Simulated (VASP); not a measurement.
# GaSi11N15 (a cell with a defect) in VASP: a series of runs, part 2 of 2

VASP 6.6.1.

## Step 3: Single point, PBE

Contents of INCAR:

```
ALGO     = Normal         # electronic algorithm
EDIFF    = 1E-6           # SCF threshold, eV
ENCUT    = 520            # plane-wave cutoff, eV
GGA      = PE             # functional
GGA_COMPAT= False        
ISIF     = 2              # what is computed and relaxed
ISMEAR   = -1             # smearing method
LASPH    = True           # aspherical terms in the spheres
LCHARG   = False          # write CHGCAR
LREAL    = False          # projectors in reciprocal space
LWAVE    = False          # write WAVECAR
NBANDS   = 85             # bands
NELECT   = 130.0        
NELM     = 120            # most SCF steps
PREC     = Accurate       # precision mode
SIGMA    = 0.01           # smearing width, eV
```

Contents of KPOINTS:

```
Automatic mesh
0
Gamma
  1 1 1
  0.25 0.25 0.25
```

Contents of POSCAR:

```
GaSi11N15
1.0
    7.6633883300      0.0000000000      0.0000000000
   -3.8316941700      6.6366889800      0.0000000000
    0.0000000000      0.0000000000      5.8522780000
Si N Ga
11 15 1
Direct
    0.2573653762      0.8400108875      0.3643379552
    0.4052832985      0.2465187091      0.1276663549
    0.8352446709      0.5923842464      0.1283737717
    0.1626270995      0.4139802254      0.3715438672
    0.6009027871      0.7619823703      0.3686068912
    0.7692180963      0.1701792872      0.1271802194
    0.2554585866      0.8387194302      0.8890462825
    0.8701309106      0.6500920885      0.6274636988
    0.1629925966      0.4131609916      0.8799417936
    0.6010061789      0.7621943736      0.8825857213
    0.7734188964      0.1507448975      0.6258055410
    0.3436439754      0.6763191726      0.3782955970
    0.6676051215      0.3343438282      0.1314153224
    0.9918973114      0.7029940704      0.3753355531
    0.3302598193      0.9886676956      0.1264211987
    0.6643670696      0.6792501522      0.1257163450
    0.3002202559      0.2960446099      0.3574057828
    0.0207455839      0.3668122775      0.1252913823
    0.7344459491      0.0199474467      0.3696997990
    0.3430494044      0.6757339411      0.8717316573
    0.9898920380      0.6985727392      0.8807028648
    0.5899270490      1.2104888483      0.6153622572
    0.6570751992      0.6689629442      0.6256199723
    0.3046567190      0.3001935161      0.8976082476
    0.0225659033      0.3500066083      0.6258144265
    0.7297980871      0.0202506100      0.8820414888
    0.4282865414      0.3155745292      0.6274360172
```

Potentials or basis: VASP PAW PBE potentials, release 64 (Si, N, Ga_d).

On the command line:

```console
$ cat potpaw_PBE.64/Si/POTCAR potpaw_PBE.64/N/POTCAR potpaw_PBE.64/Ga_d/POTCAR > POTCAR
$ mpirun -np 1 vasp_std > vasp.out
```

It took 5.4 min on 1 thread of Intel Xeon 8481C, shared host; peak memory 0.48 GiB.

Results (log left out):

- Free energy: -221.7717 eV
- Largest force: 0.244 eV/Å

Forces in eV/Å, atoms in the order of the input:
```
Si  -0.174 -0.043  0.132
Si  -0.193  0.016  0.137
Si  -0.017  0.084 -0.002
Si  -0.008 -0.018  0.084
Si   0.064 -0.094 -0.005
Si   0.229  0.042 -0.029
Si  -0.062 -0.148 -0.080
Si   0.124 -0.012 -0.004
Si  -0.157  0.159 -0.097
Si  -0.087 -0.218  0.035
Si   0.075  0.194 -0.085
N    0.032 -0.077 -0.001
N    0.051  0.109 -0.161
N    0.052 -0.110 -0.003
N    0.001 -0.073 -0.079
N   -0.013  0.010 -0.011
N    0.172  0.039  0.018
N   -0.131 -0.127  0.052
N   -0.073  0.043 -0.015
N    0.041  0.011  0.059
N    0.042  0.056 -0.125
N    0.059  0.078  0.093
N   -0.041  0.085  0.062
N    0.130 -0.131 -0.005
N   -0.089 -0.030  0.066
N   -0.013  0.171  0.091
Ga  -0.014 -0.019 -0.125
```

Levels at points of the mesh, in eV from the Fermi level:
| k point | band 61 | band 62 | band 63 | band 64 | band 65 | band 66 | band 67 | band 68 | band 69 | band 70 |
| --- | --- | --- | --- | --- | --- | --- | --- | --- | --- | --- |
| (0.25, 0.25, 0.25) | -1.30 | -1.05 | -0.93 | -0.82 | -0.11 | 0.11 | 2.50 | 2.68 | 4.36 | 4.82 |

Caveat: the cell carries a net charge on a neutralising background, which shifts energy and pressure; the cell is charged against a uniform background, so pressure and absolute levels hang on convention.

## Step 4: Single point, LDA

Contents of INCAR:

```
SYSTEM = GaSi11N15
ALGO     = Normal         ! electronic algorithm
EDIFF    = 1E-6           ! SCF threshold, eV
ENCUT    = 520            ! plane-wave cutoff, eV
GGA_COMPAT= .False.      
ISIF     = 2              ! what is computed and relaxed
ISMEAR   = -1             ! smearing method
LASPH    = .True.         ! aspherical terms in the spheres
LCHARG   = .True.         ! write CHGCAR
LELF     = .True.         ! ELF
LREAL    = .False.        ! projectors in reciprocal space
LVHAR    = .True.       
LWAVE    = .False.        ! write WAVECAR
NBANDS   = 85             ! bands
NELECT   = 130.0        
NELM     = 120            ! most SCF steps
PREC     = Accurate       ! precision mode
SIGMA    = 0.01           ! smearing width, eV
```

KPOINTS is that of step 3.

Contents of POSCAR:

```
GaSi11N15
1.0
    7.6633883300      0.0000000000      0.0000000000
   -3.8316941700      6.6366889800      0.0000000000
    0.0000000000      0.0000000000      5.8522780000
Si N Ga
11 15 1
Direct
    0.2269995900      0.8124065900      0.3614677100
    0.4030505700      0.2277706300      0.1274696200
    0.8134011900      0.5808238400      0.1273500900
    0.1766974800      0.4103243200      0.3667316600
    0.5935965500      0.7648287300      0.3686324200
    0.7684755900      0.1804298300      0.1264972700
    0.2266020500      0.8121842600      0.8900117200
    0.9221352100      0.7251246900      0.6264783300
    0.1774096500      0.4105848400      0.8838301600
    0.5935910600      0.7656651400      0.8810670000
    0.8095961400      0.1160271100      0.6252626700
    0.3376254200      0.6672826200      0.3771378600
    0.6583210000      0.3252897000      0.1316919600
    0.9656825100      0.6560373800      0.3654997800
    0.3024285500      0.9673815600      0.1258903300
    0.6727653400      0.7007268800      0.1247290300
    0.3325207900      0.3112725200      0.3580026900
    0.0269605500      0.3383538900      0.1247195900
    0.6983421300      0.0283665200      0.3706394000
    0.3374933800      0.6674505000      0.8677180700
    0.9646830900      0.6564740100      0.8883076300
    0.2196164200      0.9204649500      0.6261137700
    0.7048554500      0.7406057300      0.6253876100
    0.3353311100      0.3133149300      0.8958652500
    0.0379385200      0.3235393500      0.6256235600
    0.6969513400      0.0300802200      0.8797059300
    0.3306343600      0.1988325200      0.6270670900
```

Potentials or basis: VASP PAW LDA potentials, release 64 (Si, N, Ga_d).

On the command line:

```console
$ cat potpaw_LDA.64/Si/POTCAR potpaw_LDA.64/N/POTCAR potpaw_LDA.64/Ga_d/POTCAR > POTCAR
$ mpirun -np 1 vasp_std > vasp.out
```

It took 5.1 min on 1 thread of Intel Xeon 8481C, shared host; peak memory 0.38 GiB.

The run converged. Its results:

| Item | Value |
| --- | --- |
| Free energy | -249.5976 eV |
| Largest force | 0.301 eV/Å |

Forces on the atoms (eV/Å):
```
Si  -0.069 -0.089  0.040
Si  -0.023  0.126 -0.034
Si  -0.003 -0.088 -0.037
Si   0.005  0.061  0.017
Si   0.022 -0.054  0.021
Si   0.030  0.079 -0.091
Si  -0.043 -0.103  0.020
Si   0.046 -0.112  0.003
Si   0.043  0.062 -0.031
Si  -0.001 -0.051  0.014
Si   0.038  0.127  0.035
N   -0.056 -0.044  0.047
N    0.066  0.090 -0.106
N    0.003  0.254  0.045
N    0.029 -0.138 -0.019
N   -0.049 -0.013  0.044
N    0.004 -0.145  0.049
N   -0.061 -0.052  0.071
N    0.093  0.072 -0.018
N   -0.045 -0.022  0.127
N    0.117  0.246 -0.130
N    0.040  0.111 -0.014
N   -0.118  0.109 -0.009
N   -0.049 -0.177 -0.109
N    0.063 -0.207 -0.018
N    0.138 -0.036  0.074
Ga  -0.221 -0.004  0.010
```

Levels at points of the mesh, in eV from the Fermi level:
```
           k point  band 63  band 64  band 65  band 66  band 67  band 68
(0.25, 0.25, 0.25)    -0.74    -0.41    -0.28     3.05     3.70     4.59
```

Caveat: the cell carries a net charge on a neutralising background, which shifts energy and pressure; the cell is charged against a uniform background, so pressure and absolute levels hang on convention.

## Step 5: Single point, LDA

Contents of INCAR:

```
SYSTEM = GaSi11N15
  PREC = Accurate
  ENCUT = 520
  EDIFF = 1E-6
  ISMEAR = -1
  SIGMA = 0.01
  LREAL = .False.
  LASPH = .True.
  NELM = 120
  ALGO = Normal
  ISIF = 2
  LWAVE = .False.
  LCHARG = .False.
  GGA = CA
  NELECT = 130.0
  NBANDS = 85
  GGA_COMPAT = .False.
```

KPOINTS is that of step 4.

Contents of POSCAR:

```
GaSi11N15
1.0
    7.6633883300      0.0000000000      0.0000000000
   -3.8316941700      6.6366889800      0.0000000000
    0.0000000000      0.0000000000      5.8522780000
Si N Ga
11 15 1
Direct
    0.2573653900      0.8400109000      0.3643379600
    0.4052832500      0.2465187300      0.1276663000
    0.8352446600      0.5923843000      0.1283737400
    0.1626270300      0.4139802100      0.3715438500
    0.6009027400      0.7619823400      0.3686068900
    0.7692181400      0.1701792400      0.1271802900
    0.2554585300      0.8387194100      0.8890462700
    0.8701308500      0.6500920300      0.6274636900
    0.1629925100      0.4131609400      0.8799417400
    0.6010061800      0.7621944000      0.8825856500
    0.7734189300      0.1507449700      0.6258055600
    0.3436440400      0.6763192300      0.3782956300
    0.6676051100      0.3343438100      0.1314153400
    0.9918972800      0.7029940600      0.3753356100
    0.3302597800      0.9886677000      0.1264211900
    0.6643669900      0.6792500900      0.1257163500
    0.3002202900      0.2960446200      0.3574057100
    0.0207456200      0.3668122400      0.1252913300
    0.7344458900      0.0199474000      0.3696997600
    0.3430494100      0.6757339600      0.8717316900
    0.9898920100      0.6985727300      0.8807028700
    0.5899270700      1.2104887800      0.6153623400
    0.6570751400      0.6689628800      0.6256199000
    0.3046567600      0.3001934900      0.8976081900
    0.0225659000      0.3500066500      0.6258145000
    0.7297981400      0.0202505900      0.8820415200
    0.4282865500      0.3155745700      0.6274360800
```

On the command line:

```console
$ cat potpaw_LDA.64/Si/POTCAR potpaw_LDA.64/N/POTCAR potpaw_LDA.64/Ga_d/POTCAR > POTCAR
$ mpirun -np 1 vasp_std > vasp.out
```

Wall time 5 min (1 thread of Intel Xeon (Emerald Rapids), shared host); peak memory 0.39 GiB.

Results (log left out):

- Free energy: -244.3330 eV
- Largest force: 0.377 eV/Å

Forces on the atoms (eV/Å):
```
Si  -0.145 -0.172 -0.119
Si  -0.187 -0.018  0.139
Si  -0.050  0.085 -0.003
Si   0.007 -0.002  0.087
Si   0.052 -0.100 -0.017
Si   0.250  0.078 -0.026
Si  -0.030 -0.286  0.174
Si   0.082  0.035 -0.007
Si  -0.140  0.179 -0.099
Si  -0.103 -0.221  0.046
Si   0.019  0.212 -0.093
N    0.006 -0.056 -0.029
N    0.053  0.127 -0.159
N    0.089 -0.171  0.031
N    0.002 -0.144 -0.078
N   -0.032  0.041 -0.009
N    0.286  0.214  0.121
N   -0.062 -0.173  0.053
N   -0.214  0.036  0.006
N    0.013  0.029  0.090
N    0.076  0.006 -0.156
N   -0.034  0.138  0.103
N   -0.020  0.096  0.062
N    0.239  0.031 -0.113
N   -0.019 -0.068  0.065
N   -0.132  0.159  0.070
Ga  -0.005 -0.054 -0.138
```

Levels at points of the mesh, in eV from the Fermi level:
| k point | band 61 | band 62 | band 63 | band 64 | band 65 | band 66 | band 67 | band 68 | band 69 | band 70 |
| --- | --- | --- | --- | --- | --- | --- | --- | --- | --- | --- |
| (0.25, 0.25, 0.25) | -1.30 | -1.06 | -0.93 | -0.81 | -0.11 | 0.11 | 2.45 | 2.63 | 4.21 | 4.69 |

Caveat: the cell carries a net charge on a neutralising background, which shifts energy and pressure; the cell is charged against a uniform background, so pressure and absolute levels hang on convention.
